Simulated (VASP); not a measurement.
Set up this calculation in VASP 6.6.1, as the native input.

| Quantity | Value |
| --- | --- |
| Task | single point |
| Functional | PBE |
| Potentials or basis | VASP PAW PBE potentials, release 64 (Ca_sv, As) |
| Cutoff | 400 eV |
| k mesh | 6 × 6 × 1 |
| Occupations | gaussian, width 0.1 eV |
| Spin | no spin polarisation |
| Dipole correction | yes |
| Further INCAR settings | ALGO = Normal; EDIFF = 1e-06; NBANDS = 17; NELMDL = -8 |

The structure of CaAs2 lies in POSCAR:

```
CaAs2
1.0
    3.2784238064      0.0000000000      0.0000000000
   -1.6392119032      2.8391983007      0.0000000000
    0.0000000000      0.0000000000     32.1387183015
Ca As
1 2
Direct
    0.0000000000      0.0000000000      0.2800360586
    0.6666666667      0.3333333333      0.3539569334
    0.3333333333      0.6666666667      0.2061151837
```

The cell was generated, and may not be a known phase.

One way to write it, as run:

INCAR

```
PREC = Accurate
ENCUT = 400
EDIFF = 1E-6
ISMEAR = 0
SIGMA = 0.1
LREAL = False
LASPH = True
NELM = 120
ALGO = Normal
ISIF = 2
LWAVE = False
LCHARG = True
LDIPOL = True
IDIPOL = 3
DIPOL = 0.5 0.5 0.280
GGA = PE
LELF = True
LVHAR = True
LVACPOTAV = True
NBANDS = 17
GGA_COMPAT = False
NELMDL = -8
```

KPOINTS

```
regular mesh
0
Gamma
  6 6 1
```

Potentials or basis: VASP PAW PBE potentials, release 64 (Ca_sv, As).

Command:

```sh
$ cat potpaw_PBE.64/Ca_sv/POTCAR potpaw_PBE.64/As/POTCAR > POTCAR
$ mpirun -np 1 vasp_std > vasp.out
```

Results of the run:

The largest force is 0.022 eV/Å. The band gap on the k mesh is zero (bands 10 and 11 overlap by 3.14 eV).

Caveat: the k points lie up to 0.37 Å⁻¹ apart, too coarse for converged energies and pressures of a metal.

Wall time 60 s on 1 thread of Intel Xeon 8481C, on a shared host, peak memory 0.33 GiB.
